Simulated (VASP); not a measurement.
Crystal: Pt.

```
CELL_PARAMETERS angstrom
3.92000 0.00000 0.00000
0.00000 3.92000 0.00000
0.00000 0.00000 3.92000
ATOMIC_POSITIONS crystal
Pt 0.00000 0.00000 0.00000
Pt 0.00000 0.50000 0.50000
Pt 0.50000 0.00000 0.50000
Pt 0.50000 0.50000 0.00000
```

- Program: VASP 6.6.1
- Task: relaxation of volume and atoms at fixed shape
- Functional: LDA
- Potentials or basis: VASP PAW LDA potentials, release 64 (Pt)
- Cutoff: 600 eV
- k mesh: 6 × 6 × 6
- Occupations: fermi-dirac, width 0.05 eV
- Spin: no spin polarisation

At the start: pressure -4.5 GPa; volume 15.06 Å³/atom.

Problem. How do energy, volume and symmetry change on relaxing?

Solution. Over 3 steps the energy falls by 3.3 meV/atom and the volume is 14.83 Å³/atom (-1.5 %); space group Fm-3m (No. 225, to 0.1 Å) before and after.

The path:
| step | energy change (eV) | largest force (eV/Å) | pressure (GPa) | volume (Å³) |
| --- | --- | --- | --- | --- |
| 1 | 0.0000 | 0.0000 | -4.52 | 60.24 |
| 2 | 0.1156 | 0.0000 | 16.02 | 56.61 |
| 3 | -0.0132 | 0.0000 | -0.09 | 59.33 |

Final structure:
```
Pt
1.0
     3.90023    0.00000    0.00000
     0.00000    3.90023    0.00000
     0.00000    0.00000    3.90023
Pt
4
Cartesian
  0.0000 0.0000 0.0000
  0.0000 1.9501 1.9501
  1.9501 0.0000 1.9501
  1.9501 1.9501 0.0000
```

Caveat: the highest band is partly filled, so the run has too few bands.

Time and hardware: the LDA cell relaxation behind this (4 atoms in its input) took 23 s of wall time on one MPI rank of Intel Xeon 6975P-C (Granite Rapids). The command was `mpirun -np 1 vasp_std > vasp.out`. The host was shared with other jobs, which can slow a run.
